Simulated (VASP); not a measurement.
# TePb (I4/mmm) in VASP: a series of runs, part 3 of 3

VASP 6.6.1. Earlier steps stand in the parts before.

### 5 Single point, r2SCAN (epitaxial xy strain +1.0%)

POSCAR reads:

```
TePb
1.0
    0.0000000000      3.3005152173      3.2638759271
    3.3005152173      0.0000000000      3.2638759271
    3.3005152173      3.3005152173      0.0000000000
Pb Te
1 1
Direct
    0.0000000000      0.0000000000      0.0000000000
    0.5000000000      0.5000000000      0.5000000000
```

INCAR.step1 reads:

```
SYSTEM = TePb
PREC = Accurate
ENCUT = 550
ISMEAR = 0
SIGMA = 0.01
LREAL = .FALSE.
LASPH = .TRUE.
NELM = 120
NBANDS = 17
GGA = PE
ALGO = Normal
EDIFF = 1E-5
LWAVE = .TRUE.
LCHARG = .FALSE.
GGA_COMPAT = .FALSE.
```

INCAR.step2 reads:

```
SYSTEM = TePb
PREC = Accurate
ENCUT = 550
EDIFF = 1E-6
ISMEAR = 0
SIGMA = 0.01
LREAL = .FALSE.
LASPH = .TRUE.
NELM = 120
ALGO = Normal
ISIF = 2
LWAVE = .FALSE.
LCHARG = .FALSE.
METAGGA = R2SCAN
LMIXTAU = .TRUE.
NBANDS = 17
ISTART = 1
GGA_COMPAT = .FALSE.
```

KPOINTS reads:

```
regular mesh
0
G
  8 8 8
  0 0 0
```

Potentials or basis: VASP PAW PBE potentials, release 64 (Pb_d, Te).

Started as:

```console
$ cat potpaw_PBE.64/Pb_d/POTCAR potpaw_PBE.64/Te/POTCAR > POTCAR
$ cp INCAR.step1 INCAR
$ mpirun -np 1 vasp_std > vasp.out
$ cp INCAR.step2 INCAR
$ mpirun -np 1 vasp_std > vasp.out
```

OUTCAR:

```text
SYSTEM = TePb
   PREC = Accurate
   ENCUT = 550
   EDIFF = 1E-6
   ISMEAR = 0
   LREAL = .FALSE.
   LASPH = .TRUE.
   NELM = 120
   ISIF = 2
   METAGGA = R2SCAN
   ISTART = 1

 ion  position               nearest neighbor table
   1  0.000  0.000  0.000-   2 3.26   2 3.26   2 3.30   2 3.30   2 3.30   2 3.30
   2  0.500  0.500  0.500-   1 3.26   1 3.26   1 3.30   1 3.30   1 3.30   1 3.30

  LATTYP: Found a body centered tetragonal cell.
 ALAT       =     4.6676333831
 C/A-ratio  =     1.3985142616

  Lattice vectors:

 A1 = (   0.0000000000,  -3.3005152173,  -3.2638759271)
 A2 = (   0.0000000000,   3.3005152173,  -3.2638759271)
 A3 = (   3.3005152173,   0.0000000000,   3.2638759271)

Analysis of symmetry for initial positions (statically):
=====================================================================
 Subroutine PRICEL returns:
 Original cell was already a primitive cell.

 Routine SETGRP: Setting up the symmetry group for a
 body centered tetragonal supercell.

 Subroutine GETGRP returns: Found 16 space group operations
 (whereof 16 operations were pure point group operations)
 out of a pool of 16 trial point group operations.

The static configuration has the point symmetry D_4h.
[... 160 lines left out ...]

 E-fermi :   4.9432     XC(G=0):  -9.5635

 val. band max:        4.8310682189   @ k =   0.5000   0.0000   0.0000
 cond. band min:       5.9538583428   @ k =   0.5000   0.0000   0.0000
 fundamental gap:      1.1227901238
 Fermi energy:         4.9432343536

 k-point     1 :       0.0000    0.0000    0.0000
  band No.  band energies     occupation
      1     -12.4602      2.00000
      2     -12.4548      2.00000
      3     -12.4527      2.00000
      4     -12.4485      2.00000
      5     -12.4485      2.00000
      6      -7.2344      2.00000
[... 457 lines left out ...]
      4     -12.4417      2.00000
      5     -12.4367      2.00000
      6      -6.2938      2.00000
[... 9 lines left out ...]
     16      13.9449      0.00000
     17      15.5394      0.00000

 [... further k-points ...]

------------------------ aborting loop because EDIFF is reached ----------------------------------------

  FORCE on cell =-STRESS in cart. coord.  units (eV):
  Direction    XX          YY          ZZ          XY          YZ          ZX
  --------------------------------------------------------------------------------------
  -------------------------------------------------------------------------------------
  Total       -0.5044747     -0.5044747     -0.0037808      0.0000000     -0.0000000      0.0000000
  in kB      -11.3663972    -11.3663972     -0.0851857      0.0000000     -0.0000000      0.0000000
  external PRESSURE =      -7.6059934 kB  Pullay stress =       0.0000000 kB

 VOLUME and BASIS-vectors are now :
 -----------------------------------------------------------------------------
  energy-cutoff  :      550.00
  volume of cell :       71.11
      direct lattice vectors                 reciprocal lattice vectors
     0.000000000  3.300515217  3.263875927    -0.151491500  0.151491500  0.153192098
     3.300515217  0.000000000  3.263875927     0.151491500 -0.151491500  0.153192098
     3.300515217  3.300515217  0.000000000     0.151491500  0.151491500 -0.153192098

 POSITION                                       TOTAL-FORCE (eV/Angst)
 -----------------------------------------------------------------------------------
      0.00000      0.00000      0.00000        -0.000000      0.000000     -0.000000
      3.30052      3.30052      3.26388         0.000000     -0.000000      0.000000
 -----------------------------------------------------------------------------------
    total drift:                               -0.000000      0.000000      0.000000

  FREE ENERGIE OF THE ION-ELECTRON SYSTEM (eV)
  ---------------------------------------------------
  free  energy   TOTEN  =       -82.7013366187 eV

  energy  without entropy=      -82.7013366187  energy(sigma->0) =      -82.70133662
```

OSZICAR.step1:

```text
N       E                     dE             d eps       ncg     rms          rms(c)
DAV:   1     0.152713836065E+03    0.15271E+03   -0.93069E+03  2006   0.117E+03
DAV:   2     0.316980195294E+01   -0.14954E+03   -0.14529E+03  2077   0.296E+02
DAV:   3    -0.737046125502E+01   -0.10540E+02   -0.10475E+02  2665   0.850E+01
DAV:   4    -0.765499558606E+01   -0.28453E+00   -0.28435E+00  2472   0.159E+01
DAV:   5    -0.766759431936E+01   -0.12599E-01   -0.12598E-01  3002   0.302E+00    0.299E+00
DAV:   6    -0.752237895390E+01    0.14522E+00   -0.32884E-01  2903   0.379E+00    0.180E+00
DAV:   7    -0.751873746233E+01    0.36415E-02   -0.92019E-02  2435   0.141E+00    0.895E-01
DAV:   8    -0.752119629021E+01   -0.24588E-02   -0.11426E-02  2401   0.107E+00    0.169E-01
DAV:   9    -0.752089005435E+01    0.30624E-03   -0.19549E-03  2968   0.444E-01    0.705E-02
DAV:  10    -0.752094244395E+01   -0.52390E-04   -0.19042E-04  2359   0.957E-02    0.220E-02
DAV:  11    -0.752094765291E+01   -0.52090E-05   -0.42526E-05  2710   0.509E-02
   1 F= -.75209477E+01 E0= -.75209477E+01  d E =-.175418E-11
```

Run time: 3.9 min. Hardware: 1 thread of Intel Xeon 8259CL, shared host; peak memory 0.27 GiB.

Results:

```
Free energy            : -82.7013 eV
Pressure               : -0.8 GPa
Band gap on the k mesh : 1.12 eV
```

Levels at points of the mesh, in eV from the valence-band top:
| k point | band 6 | band 7 | band 8 | band 9 | band 10 | band 11 | band 12 | band 13 | band 14 | band 15 |
| --- | --- | --- | --- | --- | --- | --- | --- | --- | --- | --- |
| (0.00, 0.00, 0.00) | -12.07 | -5.77 | -1.35 | -1.24 | -1.24 | 4.21 | 4.21 | 4.47 | 6.29 | 6.29 |
| (0.50, 0.00, 0.00) | -10.69 | -8.61 | -0.85 | -0.83 | 0.00 | 1.12 | 1.54 | 1.58 | 8.88 | 9.55 |
| (0.50, 0.50, 0.00) | -10.42 | -7.47 | -4.28 | -2.66 | -2.66 | 3.79 | 5.61 | 5.61 | 6.98 | 10.42 |
| (0.50, 0.00, 0.50) | -10.50 | -7.39 | -4.25 | -2.70 | -2.58 | 3.83 | 5.52 | 5.79 | 6.80 | 10.41 |

Caveat: the cell differs from its parent crystal (epitaxial xy strain +1.0%); the structure was generated, so it needn't be the stable form of TePb; the PAW data sets were made with another functional, which shifts forces and pressure a little; spin-orbit coupling is left out, which moves the levels of the heavy elements.

### 6 Single point, r2SCAN (epitaxial xy strain +2.0%)

POSCAR reads:

```
TePb
1.0
    0.0000000000      3.3331935858      3.2597424472
    3.3331935858      0.0000000000      3.2597424472
    3.3331935858      3.3331935858      0.0000000000
Pb Te
1 1
Direct
    0.0000000000      0.0000000000      0.0000000000
    0.5000000000      0.5000000000      0.5000000000
```

INCAR.step1 reads:

```
SYSTEM = TePb
PREC     = Accurate       ! precision mode
ENCUT    = 550            ! plane-wave cutoff, eV
ISMEAR   = 0              ! smearing method
SIGMA    = 0.01           ! smearing width, eV
LREAL    = .FALSE.        ! projectors in reciprocal space
LASPH    = .TRUE.         ! aspherical terms in the spheres
NELM     = 120            ! most SCF steps
NBANDS   = 17             ! bands
GGA      = PE             ! functional
ALGO     = Normal         ! electronic algorithm
EDIFF    = 1E-5           ! SCF threshold, eV
LWAVE    = .TRUE.         ! write WAVECAR
LCHARG   = .FALSE.        ! write CHGCAR
GGA_COMPAT= .FALSE.
```

INCAR.step2 reads:

```
SYSTEM = TePb
PREC     = Accurate       ! precision mode
ENCUT    = 550            ! plane-wave cutoff, eV
EDIFF    = 1E-6           ! SCF threshold, eV
ISMEAR   = 0              ! smearing method
SIGMA    = 0.01           ! smearing width, eV
LREAL    = .FALSE.        ! projectors in reciprocal space
LASPH    = .TRUE.         ! aspherical terms in the spheres
NELM     = 120            ! most SCF steps
ALGO     = Normal         ! electronic algorithm
ISIF     = 2              ! what is computed and relaxed
LWAVE    = .FALSE.        ! write WAVECAR
LCHARG   = .FALSE.        ! write CHGCAR
METAGGA  = R2SCAN         ! meta-GGA
LMIXTAU  = .TRUE.       
NBANDS   = 17             ! bands
ISTART   = 1            
GGA_COMPAT= .FALSE.
```

KPOINTS is that of step 5.

Potentials or basis: VASP PAW PBE potentials, release 64 (Pb_d, Te).

Started as:

```console
$ cat potpaw_PBE.64/Pb_d/POTCAR potpaw_PBE.64/Te/POTCAR > POTCAR
$ cp INCAR.step1 INCAR
$ mpirun -np 1 vasp_std > vasp.out
$ cp INCAR.step2 INCAR
$ mpirun -np 1 vasp_std > vasp.out
```

Wall time 3.8 min (1 thread of Intel Xeon 8259CL, shared host); peak memory 0.27 GiB.

The run converged. Its results:

| Item | Value |
| --- | --- |
| Free energy | -82.6872 eV |
| Pressure | -1.4 GPa |
| Band gap on the k mesh | 1.14 eV |

Stress tensor (GPa, compression positive):
```
-2.11  0.00  0.00
 0.00 -2.11  0.00
 0.00  0.00  0.01
```

Levels at points of the mesh, in eV from the valence-band top:
```
           k point  band 8  band 9  band 10  band 11  band 12  band 13
(0.00, 0.00, 0.00)   -1.36   -1.14    -1.14     4.10     4.10     4.60
(0.50, 0.00, 0.00)   -0.81   -0.77     0.00     1.14     1.55     1.65
(0.50, 0.50, 0.00)   -4.16   -2.58    -2.58     3.84     5.50     5.50
(0.50, 0.00, 0.50)   -4.11   -2.66    -2.42     3.91     5.32     5.87
```

Caveat: the cell differs from its parent crystal (epitaxial xy strain +2.0%); the structure was generated, so it needn't be the stable form of TePb; the PAW data sets were made with another functional, which shifts forces and pressure a little; spin-orbit coupling is left out, which moves the levels of the heavy elements. A k mesh can miss the band edges.

### 7 Summary

```csv
level,cell,k mesh,cutoff (eV),gap on the mesh (eV),pressure (GPa)
PBE,"a = 4.662, b = 4.662, c = 4.714 Å, angles 59.6, 59.6, 60.7°, 2 atoms",4 × 4 × 4,500,0.85,-0.8
r2SCAN,"a = 4.580, b = 4.580, c = 4.529 Å, angles 60.4, 60.4, 59.3°, 2 atoms",8 × 8 × 8,550,0.98,1.8
r2SCAN,"a = 4.601, b = 4.601, c = 4.575 Å, angles 60.2, 60.2, 59.6°, 2 atoms",8 × 8 × 8,550,1.05,0.8
r2SCAN,"a = 4.642, b = 4.642, c = 4.668 Å, angles 59.8, 59.8, 60.4°, 2 atoms",8 × 8 × 8,550,1.12,-0.8
r2SCAN,"a = 4.662, b = 4.662, c = 4.714 Å, angles 59.6, 59.6, 60.7°, 2 atoms",8 × 8 × 8,550,1.14,-1.4
```

Alike in all rows: task single point; potentials or basis VASP PAW PBE potentials, release 64 (Pb_d, Te); no spin polarisation; smearing gaussian 0.01 eV.

Caveats: the structure was generated, so it needn't be the stable form of TePb; spin-orbit coupling is left out, which moves the levels of the heavy elements; the PAW data sets were made with another functional, which shifts forces and pressure a little (at least some runs).

Total energies depend on the potentials used, so only differences within one code and one set of settings carry meaning.
